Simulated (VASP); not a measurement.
# B15HN16 (a cell with a defect) in VASP: electric field gradients with PBE

Aim: the electric field gradients of B15HN16 (a cell with a defect) with PBE.

Everything below comes from runs of VASP 6.6.1. Logs are shortened: lines on timing, memory, paths and dates and some standing lists are left out, and cuts for length are marked.

## 1. The cell of the first run

The cell holds a defect, 32 atoms: a = 6.277 Å, b = 6.277 Å, c = 6.277 Å, α = 109.47°, β = 109.47°, γ = 109.47°.

## 2. Electric field gradients, PBE, collinear spin

Input file INCAR:

```
  PREC = Accurate
  ENCUT = 520
  EDIFF = 1E-8
  ISMEAR = 0
  SIGMA = 0.01
  LREAL = False
  LASPH = True
  NELM = 200
  ALGO = Normal
  ISIF = 2
  LWAVE = False
  LCHARG = False
  ISPIN = 2
  MAGMOM = 0 0 0 0 0 0 0 0 0 0 0 0 0 0 0 0 0.02 0.02 0.02 0.02 0.16 0.16 0.02 0.02 0.16 0.02 0 0.02 0.02 0 0 0
  LORBIT = 11
  NUPDOWN = 1.0
  GGA = PE
  LEFG = True
  NELECT = 127.0
  NBANDS = 89
  GGA_COMPAT = False
```

Input file KPOINTS:

```
Automatic mesh
0
Gamma
  1 1 1
  0.25 0.25 0.25
```

Input file POSCAR:

```
B15HN16
1.0
   -3.6241103844      3.6241103844     -3.6241103844
    3.6241103844      3.6241103844      3.6241103844
    3.6241103844     -3.6241103844     -3.6241103844
B N H
15 16 1
Direct
   -0.0028026812     -0.0028026812     -0.0037556139
    0.0055411536      0.2511740600      0.7516734302
    0.0055411536      0.5016734302      0.5011740600
   -0.0028026812      0.7462443861      0.2471973188
    0.2511740600      0.0055411536      0.7516734302
    0.2511740600      0.5016734302      0.2555411536
    0.2502364981      0.7500071365      0.0000071365
    0.5016734302      0.0055411536      0.5011740600
    0.5016734302      0.2511740600      0.2555411536
    0.4956551543      0.4956551543     -0.0026358594
    0.4956551543      0.7473641406      0.7456551543
    0.7462443861     -0.0028026812      0.2471973188
    0.7500071365      0.2502364981      0.0000071365
    0.7473641406      0.4956551543      0.7456551543
    0.7500071365      0.7500071365      0.5002364981
   -0.0162201906     -0.0162201906      0.2337798094
   -0.0011121104      0.2500164199      0.0027956425
    0.0050371073      0.5022472992      0.7522472992
   -0.0011121104      0.7527956425      0.5000164199
    0.2500164199     -0.0011121104      0.0027956425
    0.2510709278      0.2510709278      0.7735714662
    0.2510709278      0.5235714662      0.5010709278
    0.2500164199      0.7527956425      0.2488878896
    0.5022472992      0.0050371073      0.7522472992
    0.5235714662      0.2510709278      0.5010709278
    0.5022472992      0.5022472992      0.2550371073
    0.4980699056      0.7491203056     -0.0008796944
    0.7527956425     -0.0011121104      0.5000164199
    0.7527956425      0.2500164199      0.2488878896
    0.7491203056      0.4980699056     -0.0008796944
    0.7491203056      0.7491203056      0.7480699056
    0.1489252108      0.1489252108      0.3989252108
```

Potentials or basis: VASP PAW PBE potentials, release 64 (B, N, H).

Command:

```sh
> cat potpaw_PBE.64/B/POTCAR potpaw_PBE.64/N/POTCAR potpaw_PBE.64/H/POTCAR > POTCAR
> mpirun -np 1 vasp_std > vasp.out
```

OUTCAR:

```text
PREC = Accurate
   ENCUT = 520
   EDIFF = 1E-8
   ISMEAR = 0
   LREAL = False
   LASPH = True
   NELM = 200
   ISIF = 2
   ISPIN = 2
   LORBIT = 11
   NUPDOWN = 1.0
   GGA = PE
   NELECT = 127.0

 ion  position               nearest neighbor table
   1  0.997  0.997  0.996-  16 1.55  31 1.56  20 1.57  17 1.57
   2  0.006  0.251  0.752-  21 1.50  18 1.58  28 1.58  17 1.59
   3  0.006  0.502  0.501-  22 1.50  18 1.58  29 1.58  19 1.59
   4  0.997  0.746  0.247-  16 1.55  30 1.56  23 1.57  19 1.57
   5  0.251  0.006  0.752-  21 1.50  24 1.58  19 1.58  20 1.59
   6  0.251  0.502  0.256-  22 1.50  26 1.58  17 1.58  23 1.59
[... 12 lines left out ...]
  19  0.999  0.753  0.500-  15 1.56   4 1.57   5 1.58   3 1.59
  20  0.250  0.999  0.003-   7 1.56   1 1.57   9 1.58   5 1.59
  21  0.251  0.251  0.774-  10 1.50   5 1.50   2 1.50
  22  0.251  0.524  0.501-  11 1.50   6 1.50   3 1.50
  23  0.250  0.753  0.249-   7 1.56   4 1.57   8 1.58   6 1.59
  24  0.502  0.005  0.752-  13 1.55   8 1.58   5 1.58  11 1.59
  25  0.524  0.251  0.501-  14 1.50   9 1.50   8 1.50
  26  0.502  0.502  0.255-  15 1.55   9 1.58   6 1.58  10 1.59
  27  0.498  0.749  0.999-  12 1.56   7 1.56  11 1.58  10 1.58
  28  0.753  0.999  0.500-  15 1.56  12 1.57   2 1.58   8 1.59
  29  0.753  0.250  0.249-  13 1.56  12 1.57   3 1.58   9 1.59
  30  0.749  0.498  0.999-   4 1.56  13 1.56  10 1.58  14 1.58
  31  0.749  0.749  0.748-   1 1.56  15 1.56  14 1.58  11 1.58
  32  0.149  0.149  0.399-  16 1.04

  LATTYP: Found a body centered cubic cell.
 ALAT       =     7.2482207688

  Lattice vectors:

 A1 = (  -3.6241103844,   3.6241103844,  -3.6241103844)
 A2 = (   3.6241103844,   3.6241103844,   3.6241103844)
 A3 = (   3.6241103844,  -3.6241103844,  -3.6241103844)

Analysis of symmetry for initial positions (statically):
=====================================================================
 Subroutine PRICEL returns:
 Original cell was already a primitive cell.

 Routine SETGRP: Setting up the symmetry group for a
 body centered cubic supercell.

 Subroutine GETGRP returns: Found  6 space group operations
 (whereof  2 operations were pure point group operations)
 out of a pool of 48 trial point group operations.

The static configuration has the point symmetry C_1h.
 The point group associated with its full space group is C_3v.

Analysis of symmetry for dynamics (positions and initial velocities):
=====================================================================
 Subroutine PRICEL returns:
 Original cell was already a primitive cell.

 Routine SETGRP: Setting up the symmetry group for a
 body centered cubic supercell.
[... 396 lines left out ...]
      3.61050      3.61741     -3.61050         0.001038      0.000896     -0.001038
      3.61435     -1.79378     -1.83395         0.006038     -0.007095      0.014372
      3.61435      0.02189     -0.01827         0.006038     -0.014372      0.007095
     -0.01361      5.42255     -1.80535         0.001038      0.001038     -0.000896
      1.83395     -1.79378     -3.61435        -0.014372     -0.007095     -0.006038
      1.83395      1.80229     -0.01827        -0.014372      0.006038      0.007095
[... 24 lines left out ...]
      2.71109      2.71870     -2.71109        -0.001630     -0.001668      0.001630
      1.44575     -0.36631     -1.44575        -0.003982     -0.003982      0.003982
 -----------------------------------------------------------------------------------
    total drift:                               -0.000376     -0.000376      0.000376

  FREE ENERGIE OF THE ION-ELECTRON SYSTEM (eV)
  ---------------------------------------------------
  free  energy   TOTEN  =      -261.4022248490 eV

  energy  without entropy=     -261.3965829531  energy(sigma->0) =     -261.39940390

 Electric field gradients (V/A^2)
---------------------------------------------------------------------
 ion       V_xx      V_yy      V_zz      V_xy      V_xz      V_yz
---------------------------------------------------------------------
   1       0.228    -0.456     0.228    -0.319     0.282     0.319
   2       1.145     1.137    -2.282     2.015    -4.506     3.779
   3       1.145    -2.282     1.137     4.506    -2.015     3.779
   4       0.228     0.228    -0.456    -0.282     0.319     0.319
   5      -2.282     1.137     1.145    -3.779    -4.506    -2.015
   6      -2.282     1.145     1.137     4.506     3.779    -2.015
[... 24 lines left out ...]
  31      -0.286     0.571    -0.286     0.319     2.402    -0.319
  32      -0.000     0.000    -0.000    13.030   -13.030   -13.030
---------------------------------------------------------------------

 Electric field gradients after diagonalization (V/A^2)
 (convention: |V_zz| > |V_xx| > |V_yy|)
----------------------------------------------------------------------
 ion       V_xx      V_yy      V_zz     asymmetry (V_yy - V_xx)/ V_zz
----------------------------------------------------------------------
   1       0.510     0.240    -0.750       0.361
   2       4.417     3.075    -7.492       0.179
   3       4.417     3.075    -7.492       0.179
   4       0.510     0.240    -0.750       0.361
   5       4.417     3.075    -7.492       0.179
   6       4.417     3.075    -7.492       0.179
[... 24 lines left out ...]
  31       2.116     0.632    -2.748       0.540
  32     -13.030   -13.030    26.059       0.000
----------------------------------------------------------------------

           NMR quadrupolar parameters

 Cq : quadrupolar parameter    Cq=e*Q*V_zz/h
 eta: asymmetry parameters     (V_yy - V_xx)/ V_zz
 Q  : nuclear electric quadrupole moment in mb (millibarn)
----------------------------------------------------------------------
 ion       Cq(MHz)       eta       Q (mb)
----------------------------------------------------------------------
   1      -0.002       0.361       1.000
   2      -0.018       0.179       1.000
   3      -0.018       0.179       1.000
   4      -0.002       0.361       1.000
   5      -0.018       0.179       1.000
   6      -0.018       0.179       1.000
[... 24 lines left out ...]
  31      -0.007       0.540       1.000
  32       0.063       0.000       1.000
----------------------------------------------------------------------

 total charge

# of ion       s       p       d       tot
------------------------------------------
    1        0.679   1.385   0.000   2.064
    2        0.678   1.380   0.000   2.058
    3        0.678   1.380   0.000   2.058
    4        0.679   1.385   0.000   2.064
    5        0.678   1.380   0.000   2.058
    6        0.678   1.380   0.000   2.058
[... 24 lines left out ...]
   31        1.211   2.772   0.000   3.984
   32        0.604   0.098   0.000   0.702
--------------------------------------------------
tot         30.251  65.146   0.000  95.398

 magnetization (x)

# of ion       s       p       d       tot
------------------------------------------
    1       -0.000  -0.000   0.000  -0.000
    2       -0.001  -0.002   0.000  -0.004
    3       -0.001  -0.002   0.000  -0.004
    4       -0.000  -0.000   0.000  -0.000
    5       -0.001  -0.002   0.000  -0.004
    6       -0.001  -0.002   0.000  -0.004
[... 24 lines left out ...]
   31        0.000   0.005   0.000   0.005
   32       -0.000  -0.000   0.000  -0.000
--------------------------------------------------
tot          0.023   0.731   0.000   0.755
```

Run time: 2.5 min. Hardware: 1 thread of Intel Xeon (Emerald Rapids), shared host; peak memory 0.4 GiB.

Results:

```
Free energy                                           : -261.4022 eV
Largest force                                         : 0.037 eV/Å
Net moment                                            : 1.00 μB per cell
Site moments                                          : B -0.00, +0.00, -0.01 (each value once); N +0.01, +0.03, +0.02, +0.18 (each value once); H -0.00 μB
Largest electric field gradient by atom               : B -0.8, -7.5, -1.6, -8.1 (each value once); N +1.2, +2.4, -2.8, -23.3, -2.7 (each value once); H +26.1 V/Å²
Valence electrons inside the program's atomic spheres : B 2.06, 2.08 (each value once); N 4.06, 3.97, 3.98 (each value once); H 0.70
```

Forces in eV/Å, atoms in the order of the input:
```
B    0.001  0.001 -0.001
B    0.006 -0.007  0.014
B    0.006 -0.014  0.007
B    0.001  0.001 -0.001
B   -0.014 -0.007 -0.006
B   -0.014  0.006  0.007
B    0.000  0.001 -0.001
B   -0.007 -0.014 -0.006
B   -0.007  0.006  0.014
B    0.005  0.016 -0.005
B    0.005  0.005 -0.016
B    0.001  0.001 -0.001
B    0.001  0.001  0.000
B    0.016  0.005 -0.005
B    0.001  0.000 -0.001
N    0.022  0.022 -0.022
N   -0.002  0.007  0.003
N    0.003 -0.005  0.005
N   -0.002 -0.003 -0.007
N   -0.003  0.007  0.002
N   -0.007  0.003  0.007
N   -0.007 -0.007 -0.003
N   -0.003 -0.002 -0.007
N   -0.005 -0.005 -0.003
N    0.003 -0.007  0.007
N   -0.005  0.003  0.005
N   -0.002 -0.002  0.002
N    0.007 -0.003  0.002
N    0.007 -0.002  0.003
N   -0.002 -0.002  0.002
N   -0.002 -0.002  0.002
H   -0.004 -0.004  0.004
```

Electric field gradients, principal values (V/Å²):
```
atom    least   middle  greatest (by size)
 1 B    0.240    0.510              -0.750
 2 B    3.075    4.417              -7.492
 3 B    3.075    4.417              -7.492
 4 B    0.240    0.510              -0.750
 5 B    3.075    4.417              -7.492
 6 B    3.075    4.417              -7.492
 7 B    0.539    1.043              -1.582
 8 B    3.075    4.417              -7.492
 9 B    3.075    4.417              -7.492
10 B    3.998    4.120              -8.118
11 B    3.998    4.120              -8.118
12 B    0.240    0.510              -0.750
13 B    0.539    1.043              -1.582
14 B    3.998    4.120              -8.118
15 B    0.539    1.043              -1.582
16 N   -0.581   -0.581               1.162
17 N   -0.446   -1.952               2.398
18 N    0.599    2.192              -2.791
19 N   -0.446   -1.952               2.398
20 N   -0.446   -1.952               2.398
21 N   10.464   12.809             -23.272
22 N   10.464   12.809             -23.272
23 N   -0.446   -1.952               2.398
24 N    0.599    2.192              -2.791
25 N   10.464   12.809             -23.272
26 N    0.599    2.192              -2.791
27 N    0.632    2.116              -2.748
28 N   -0.446   -1.952               2.398
29 N   -0.446   -1.952               2.398
30 N    0.632    2.116              -2.748
31 N    0.632    2.116              -2.748
32 H  -13.030  -13.030              26.059
```

Caveat: the k points lie up to 1.23 Å⁻¹ apart, too coarse for converged energies, forces and pressures; the cell carries a net charge on a neutralising background, which shifts energy and pressure; without QUAD_EFG the Cq values of the log hold for a quadrupole moment of 1 mb, not for the nuclei; the total moment is fixed, so each spin has its own Fermi level and the state may be an excited one.
